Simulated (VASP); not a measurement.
Set up this calculation in VASP 6.6.1, as the native input.

```
Task                   : single point
Functional             : PBEsol
Potentials or basis    : VASP PAW PBE potentials, release 64 (Ni, O)
Cutoff                 : 520 eV
k mesh                 : 9 × 9 × 9
Occupations            : gaussian, width 0.05 eV
Spin                   : collinear spin, antiferromagnetic start
Starting moments       : [1.8, -1.8, 0.0, 0.0] μB
Hubbard terms          : Ni d U = 5.5 eV
Dipole correction      : no
Further INCAR settings : ALGO = Normal; EDIFF = 1e-06; NBANDS = 28
```

The structure of NiO lies in POSCAR:

```
NiO
1.0
    0.0000000000      2.0913095100      2.0913095100
    2.0913095100      0.0000000000      2.0913095100
    4.1826190200      4.1826190200      0.0000000000
Ni O
2 2
Direct
    0.0000000000      0.0000000000      0.0000000000
    0.0000000000      0.0000000000      0.5000000000
    0.5000000000      0.5000000000      0.2500000000
    0.5000000000      0.5000000000      0.7500000000
```

The input as run:

INCAR

```
PREC     = Accurate       # precision mode
ENCUT    = 520            # plane-wave cutoff, eV
EDIFF    = 1E-6           # SCF threshold, eV
ISMEAR   = 0              # smearing method
SIGMA    = 0.05           # smearing width, eV
LREAL    = False          # projectors in reciprocal space
LASPH    = True           # aspherical terms in the spheres
NELM     = 150            # most SCF steps
ALGO     = Normal         # electronic algorithm
ISIF     = 2              # what is computed and relaxed
LWAVE    = False          # write WAVECAR
LCHARG   = False          # write CHGCAR
ISPIN    = 2              # spin polarisation
MAGMOM   = 1.8 -1.8 0 0   # initial moments
LORBIT   = 11             # projections on sites
LMAXMIX  = 4              # l up to which the mixer works
LDAU     = True           # DFT+U
LDAUTYPE = 2            
LDAUL    = 2 -1           # shell
LDAUU    = 5.5 0          # U, eV
LDAUJ    = 0 0          
LDAUPRINT= 1            
GGA      = PS             # functional
NBANDS   = 28             # bands
```

KPOINTS

```
regular mesh
0
Gamma
  9 9 9
```

Potentials or basis: VASP PAW PBE potentials, release 64 (Ni, O).

The run is started by

```sh
$ cat potpaw_PBE.64/Ni/POTCAR potpaw_PBE.64/O/POTCAR > POTCAR
$ mpirun -np 1 vasp_std > vasp.out
```

It gave:

| Quantity | Value |
| --- | --- |
| Pressure | -9.8 GPa |
| Band gap on the k mesh | 3.16 eV |
| Net moment | 0.00 μB per cell |
| Site moments | Ni +1.70, -1.70; O +0.00 μB |
| Valence electrons inside the program's atomic spheres | Ni 9.02; O 4.98 |

Caveat: the cell stands under tension; the PAW data sets were made with another functional, which shifts forces and pressure a little; an odd mesh through Γ misses points on the zone boundary, where band edges can lie.

It took 81 s on 1 thread of Intel(R) Xeon(R) 6975P-C (Granite Rapids), on a shared host, peak memory 0.27 GiB.
